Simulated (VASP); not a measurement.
System: HfO2, a slab with vacuum.

```xyz
3
Lattice="3.2483 0.0000 0.0000 -1.6241 2.8131 0.0000 0.0000 0.0000 29.2760" Properties=species:S:1:pos:R:3 pbc="T T T"
Hf    0.0000    0.0000    9.0000
O     0.0000    1.8754    9.9521
O     1.6241    0.9377    8.0479
```

This cell differs from its parent crystal: strain +0.5%.

Base run:

| Property | Result |
| --- | --- |
| Program | VASP 6.6.1 |
| Functional | PBE |
| Potentials or basis | VASP PAW PBE potentials, release 64 (Hf_pv, O) |
| Cutoff | 520 eV |
| k mesh | 12 × 12 × 1 |
| Occupations | fermi-dirac, width 0.02 eV |
| Spin | no spin polarisation |

Its results: band gap on the k mesh 4.94 eV (least direct gap 5.17 eV); largest force 0.135 eV/Å.

**Question.** The run is repeated on the same cell with these changes: functional from PBE to r2SCAN; occupations from fermi-dirac, width 0.02 eV to gaussian, width 0.01 eV. What comes out?

**Answer.** Band gap on the k mesh 5.48 eV (least direct gap 5.71 eV); largest force 0.212 eV/Å.

Caveats: spin-orbit coupling is left out, which moves the levels of the heavy elements; the PAW data sets were made with another functional, which shifts forces and pressure a little (at least some runs).

A k mesh can miss the band edges.

Wall time of the runs with 3 atoms in the input: PBE single point, 96 s; r2SCAN single point, 6.4 min. They ran on one MPI rank of Intel Xeon Platinum 8488C (Sapphire Rapids). Launch command: `mpirun -np 1 vasp_std > vasp.out`. The times give a sense of scale, and aren't a controlled comparison. The hosts were shared with other jobs, which can slow a run.
